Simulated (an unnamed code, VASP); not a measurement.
# One calculation of TaC, two programs

```xyz
2
Lattice="0.0000 2.2081 2.2081 2.2081 0.0000 2.2081 2.2081 2.2081 0.0000" Properties=species:S:1:pos:R:3 pbc="T T T"
Ta    0.0000    0.0000    0.0000
C     2.2081    2.2081    2.2081
```

Alike in both runs: task single point; functional LDA; k mesh 10 × 10 × 10; occupations fermi-dirac, width 0.05 eV; no spin polarisation.

```csv
,VASP,unnamed code
version,VASP 6.6.1,unnamed code
potentials or method,"VASP PAW LDA potentials, release 64 (Ta_pv, C)",JTH PAW LDA
plane-wave cutoff (eV),600,1290
valence electrons in the cell,15,17
```

|  | VASP | unnamed code | unnamed code less VASP |
| --- | --- | --- | --- |
| gap on the k mesh at the Fermi level (eV) | none | none | - |
| pressure (GPa) | 1.1 | -1.1 | -2.15 |

LDA's correlation is that of Perdew and Zunger in VASP and of Perdew and Wang (1992) in the unnamed code. A gap of «none» marks a metal or a gap that the smearing closes. VASP's potentials hold 15 valence electrons a cell and the unnamed code's 17, so a difference there can come from the potentials and not from the codes.

Neither program's run includes spin-orbit coupling.

Cost of the runs:

|  | VASP | unnamed code |
| --- | --- | --- |
| wall time | not given | 1.5 s |
| run on | 1 core | 2 threads |
| processor | Intel Xeon Platinum 8488C (Sapphire Rapids) | Arm Neoverse V2 |
| launch command | `mpirun -np 1 vasp_std > vasp.out` | `dft run input.yaml --threads 2 --pin off --max-ram 5120MiB --backend cpu --events-out ev --progress --plain --runs-dir out` |

Each run was timed once on a shared host, so it is rough. A run may also have computed things that aren't shown. The unnamed code was a development build.
